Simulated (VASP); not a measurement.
Runs of VASP 6.6.1 on B3Pb. The structure is that of space group Pm-3m (No. 221), or close to it. The cells are those of the table. 

```csv
task,cell,k mesh,cutoff (eV),gap on the mesh (eV),pressure (GPa)
single point,"a = 3.663 Å, 4 atoms",6 × 6 × 6,520,none,9.4
single point,"a = 3.778 Å, 4 atoms",6 × 6 × 6,520,none,(a)
single point,"a = 3.788 Å, 4 atoms",12 × 12 × 12,520,none,0.2
relaxation of cell and atoms,"relaxed from a = 3.663 Å, 4 atoms",6 × 6 × 6,600,none,-0.4
```

Alike in all rows: level r2SCAN; potentials or basis VASP PAW PBE potentials, release 64 (B, Pb_d); no spin polarisation; smearing gaussian 0.1 eV.

**Question.** Fill in the values left out.

**Answer.** (a) 0.3.

Caveats: the PAW data sets were made with another functional, which shifts forces and pressure a little; spin-orbit coupling is left out, which moves the levels of the heavy elements; an odd number of electrons without spin polarisation forces a metal; a magnetic or distorted state may lie lower; the cell stands under pressure (at least some runs).

A k mesh can miss the band edges, and the runs leave out spin-orbit coupling on Pb.

A gap of «none» marks levels without a gap at the run's occupations.

Wall-clock times with 4 atoms in the input: r2SCAN single point (3 runs), 58 s to 3.2 min each; r2SCAN cell relaxation, 93 s. They ran on one MPI rank of virtual AMD Turin. Launch command: `mpirun -np 1 vasp_std > vasp.out`. This isn't a like-for-like benchmark. The hosts were shared, so the times are rough.
